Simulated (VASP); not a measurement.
The system is CdSe.

```
Cd Se
1.0
     4.30000    0.00000    0.00000
    -2.15000    3.72391    0.00000
     0.00000    0.00000    7.02000
Cd Se
2 2
Direct
  0.33333 0.66667 0.00000
  0.66667 0.33333 0.50000
  0.33333 0.66667 0.38500
  0.66667 0.33333 0.88500
```

Base run:

| Property | Result |
| --- | --- |
| Program | VASP 6.6.1 |
| Functional | PBE |
| Potentials or basis | VASP PAW PBE potentials, release 64 (Cd, Se) |
| Cutoff | 500 eV |
| k mesh | 6 × 6 × 3 |
| Occupations | gaussian, width 0.01 eV |
| Spin | no spin polarisation |

Its results: band gap on the k mesh 0.70 eV; pressure 3.3 GPa; largest force 0.292 eV/Å.

Q: The run is repeated on the same cell with these changes: k mesh from 6 × 6 × 3 to 2 × 2 × 1. What comes out?

A: Band gap on the k mesh 0.62 eV; pressure 4.4 GPa; largest force 0.420 eV/Å.

Caveats: some runs use coarse meshes; semilocal functionals underestimate gaps, and a narrow one can read as zero; the cell stands under pressure (at least some runs).

Of two timed runs behind this (PBE single point; inputs of 4 atoms), the shorter took 14 s of wall time and the longer 39 s, on one MPI rank of Intel Xeon 8481C. Launch command: `mpirun -np 1 vasp_std > vasp.out`. The hosts were shared with other jobs, which can slow a run.
